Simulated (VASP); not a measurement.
Crystal: Al2O3.

```
Al O
1.0
     3.01748    0.00000    0.00000
    -1.50874    2.61322    0.00000
     0.00000    0.00000    7.57464
Al O
2 3
Direct
  0.00000 0.00000 0.72205
  0.00000 0.00000 0.27795
  0.00000 0.00000 0.50000
  0.66667 0.33333 0.80055
  0.33333 0.66667 0.19945
```

- Program: VASP 6.6.1
- Task: relaxation of cell and atoms
- Functional: r2SCAN
- Potentials or basis: VASP PAW PBE potentials, release 64 (Al, O)
- Cutoff: 600 eV
- k mesh: 10 × 10 × 4
- Occupations: fermi-dirac, width 0.05 eV
- Spin: no spin polarisation

At the start: pressure -5.8 GPa; volume 11.95 Å³/atom.

**Question.** How do energy, volume and symmetry change on relaxing?

**Answer.** Over 7 steps the energy falls by 7.9 meV/atom and the volume is 11.57 Å³/atom (-3.2 %); space group P-3m1 (No. 164, to 0.1 Å) before and after.

The path:
```csv
step,energy change (eV),largest force (eV/Å),pressure (GPa),volume (Å³)
1,0.0000,0.4153,-5.81,59.73
2,0.0065,0.5812,6.99,56.06
3,-0.0383,0.2106,-0.05,57.92
4,-0.0338,0.4962,0.05,57.73
5,-0.0394,0.0141,-0.04,57.86
6,-0.0394,0.0128,-0.04,57.86
7,-0.0394,0.0031,0.00,57.85
```

Final structure:
```
Al O
1.0
     2.98367    0.00000    0.00000
    -1.49183    2.58393    0.00000
     0.00000    0.00000    7.50306
Al O
2 3
Direct
  0.00000 0.00000 0.72207
  0.00000 0.00000 0.27793
  0.00000 0.00000 0.50000
  0.66667 0.33333 0.79923
  0.33333 0.66667 0.20077
```

Caveat: the PAW data sets were made with another functional, which shifts forces and pressure a little.

Time and hardware: the r2SCAN cell relaxation behind this (5 atoms in its input) took 21 min of wall time on one MPI rank of virtual AMD Turin. Command: `mpirun -np 1 vasp_std > vasp.out`. The host was shared with other jobs.
